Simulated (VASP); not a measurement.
Input of a VASP 6.6.1 run:

File INCAR:

```
  ALGO = Normal
  EDIFF = 1E-6
  ENCUT = 520
  GGA = PE
  ISIF = 2
  ISMEAR = -1
  LASPH = True
  LCHARG = False
  LREAL = False
  LWAVE = False
  NBANDS = 46
  NELM = 100
  PREC = Accurate
  SIGMA = 0.05
```

File KPOINTS:

```
k-points
0
Gamma
  6 6 6
```

Contents of POSCAR:

```
ZnCu2SnSe4
1.0
   -2.7702115200      2.7702115200      5.7398310000
    2.7702115200     -2.7702115200      5.7398310000
    2.7702115200      2.7702115200     -5.7398310000
Sn Se Zn Cu
1 4 1 2
Direct
    0.5000000000      0.5000000000      0.0000000000
    0.3596263400      0.8920668738      0.9906132629
    0.9014536109      0.3690130771      0.0093867371
    0.1079331262      0.0985463891      0.4675594661
    0.6309869229      0.6403736600      0.5324405339
    0.7500000000      0.2500000000      0.5000000000
    0.0000000000      0.0000000000      0.0000000000
    0.2500000000      0.7500000000      0.5000000000
```

Potentials or basis: VASP PAW PBE potentials, release 64 (Sn_d, Se, Zn, Cu).

The run is started by

```bash
$ cat potpaw_PBE.64/Sn_d/POTCAR potpaw_PBE.64/Se/POTCAR potpaw_PBE.64/Zn/POTCAR potpaw_PBE.64/Cu/POTCAR > POTCAR
$ mpirun -np 1 vasp_std > vasp.out
```

(1) What does it give for the pressure?

(2) Estimate the largest force.

(3) What does it give for the band gap on the k mesh?

## Answers

(1) 5.9 GPa.

(2) 0.022 eV/Å.

(3) zero (filled and empty bands touch).

Caveat: the cell stands under pressure; semilocal functionals underestimate gaps, and a narrow one can read as zero; spin-orbit coupling is left out, which moves the levels of the heavy elements.

Timing: the PBE single point behind this (8 atoms in its input) took 6.6 min of wall time on one MPI rank of Intel Xeon 6975P-C (Granite Rapids). The host was shared with other jobs.
